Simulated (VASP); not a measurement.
The system is MgBrF, a slab with vacuum.

```
Mg F Br
1.0
     3.48361    0.00000    0.00000
    -1.74180    3.01689    0.00000
     0.00000    0.00000   28.98756
Mg F Br
1 1 1
Direct
  0.00000 0.00000 0.31970
  0.33333 0.66667 0.34799
  0.66667 0.33333 0.26375
```

Base run:

| Quantity | Value |
| --- | --- |
| Program | VASP 6.6.1 |
| Functional | PBE |
| Potentials or basis | VASP PAW PBE potentials, release 64 (Mg, F, Br) |
| Cutoff | 520 eV |
| k mesh | 12 × 12 × 1 |
| Occupations | gaussian, width 0.01 eV |
| Spin | no spin polarisation |

Its results: band gap on the k mesh 2.88 eV, direct; largest force 0.183 eV/Å.

Task: The run is repeated on the same cell with these changes: functional from PBE to r2SCAN; further incar settings from ALGO = Normal; EDIFF = 1e-06; NBANDS = 15 to ALGO = Normal; EDIFF = 1e-07; NBANDS = 15. What comes out?

Result: Band gap on the k mesh 3.51 eV, direct; largest force 0.046 eV/Å.

Caveats: the PAW data sets were made with another functional, which shifts forces and pressure a little (some runs).

A k mesh can miss the band edges.

Wall time of the runs with 3 atoms in the input: PBE single point, 2.8 min; r2SCAN single point, 16 min. They ran on one MPI rank of Intel Xeon Platinum 8259CL (Skylake/Cascade Lake). Launch command: `mpirun -np 1 vasp_std > vasp.out`. This isn't a like-for-like benchmark. The hosts were shared with other jobs.
